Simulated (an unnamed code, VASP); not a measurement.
MgCd3S4 in VASP and in the unnamed code

```
Mg Cd S
1.0
    -2.84091    2.84091    5.68183
     2.84091   -2.84091    5.68183
     2.84091    2.84091   -5.68183
Mg Cd S
1 3 4
Cartesian
  0.0000 0.0000 5.6818
  0.0000 0.0000 0.0000
  0.0000 2.8409 2.8409
  2.8409 0.0000 2.8409
  0.0000 0.0000 8.5227
  0.0000 2.8409 0.0000
  0.0000 0.0000 2.8409
  2.8409 0.0000 0.0000
```

Alike in both runs: task single point; functional PBE; k mesh 4 × 4 × 4; occupations gaussian, width 0.1 eV; no spin polarisation.

|  | VASP | unnamed code |
| --- | --- | --- |
| version | VASP 6.6.1 | unnamed code |
| potentials or method | VASP PAW PBE potentials, release 64 (Mg, Cd, S) | scalar-relativistic, plane waves, PAW |
| plane-wave cutoff (eV) | 520 | 420 |
| valence electrons in the cell | 62 | 94 |

```csv
,VASP,unnamed code,unnamed code less VASP
gap on the k mesh at the Fermi level (eV),0.22,0.23,+0.006
least direct gap on the mesh (eV),0.83,0.84,+0.016
pressure (GPa),-6.9,-7.0,-0.13
rms of the force components (eV/Å),0.070,0.064,-0.0057
```

Atom by atom the forces differ by 0.006 eV/Å (rms over components). The functional is the same, so the differences come from potentials, cutoffs and numerics. VASP's potentials hold 62 valence electrons a cell and the unnamed code's 94, so a difference there can come from the potentials and not from the codes.

Run times:

- unnamed code: 12 s of wall time on 1 thread of an AMD EPYC (Zen 3), started by `dft run input.yaml --threads 1 --pin off --max-ram 2560MiB --backend cpu --events-out ev --progress --plain --runs-dir out`.

Each run was timed once on a host shared with other jobs, which can slow it. A time includes anything else that the run computed. The unnamed code was a development build.
